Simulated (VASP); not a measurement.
Wanted: the native input for a VASP 6.6.1 run.

```yaml
Task: single point
Functional: PBE
Potentials_or_basis: VASP PAW PBE potentials, release 64 (Sr_sv)
Cutoff: 520 eV
k_mesh: 12 × 12 × 6
Occupations: gaussian, width 0.1 eV
Spin: no spin polarisation
Dipole_correction: no
Further_INCAR_settings: ALGO = Fast; EDIFF = 1e-06; NBANDS = 17
```

The structure of Sr lies in POSCAR:

```
Sr
1.0
    4.4223188265      0.0000000000      0.0000000000
   -2.2111594133      3.8298404473      0.0000000000
    0.0000000000      0.0000000000      7.4452230000
Sr
2
Direct
    0.3333333333      0.6666666667      0.2500000000
    0.6666666667      0.3333333333      0.7500000000
```

This isn't the form of Sr at room conditions, which is fcc.

This cell differs from its parent crystal: strained.

These files were run (other wordings do the same):

INCAR

```
SYSTEM = Sr
  PREC = Accurate
  ENCUT = 520
  EDIFF = 1E-6
  ISMEAR = 0
  SIGMA = 0.1
  LREAL = .False.
  LASPH = .True.
  NELM = 80
  ALGO = Fast
  ISIF = 2
  LWAVE = .False.
  LCHARG = .False.
  GGA = PE
  NBANDS = 17
```

KPOINTS

```
regular mesh
0
Gamma
  12 12 6
  0 0 0
```

Potentials or basis: VASP PAW PBE potentials, release 64 (Sr_sv).

The run is started by

```sh
$ cat potpaw_PBE.64/Sr_sv/POTCAR > POTCAR
$ mpirun -np 1 vasp_std > vasp.out
```

Results of the run:

- Pressure: -1.2 GPa
- Band gap on the k mesh: zero (bands 10 and 11 overlap by 0.39 eV)

Caveat: the cell differs from its parent crystal (strained).

It took 120 s on 1 thread of Intel(R) Xeon(R) Platinum 8259CL CPU @ 2.50GHz (Skylake/Cascade Lake), with other jobs on the host, peak memory 0.33 GiB.
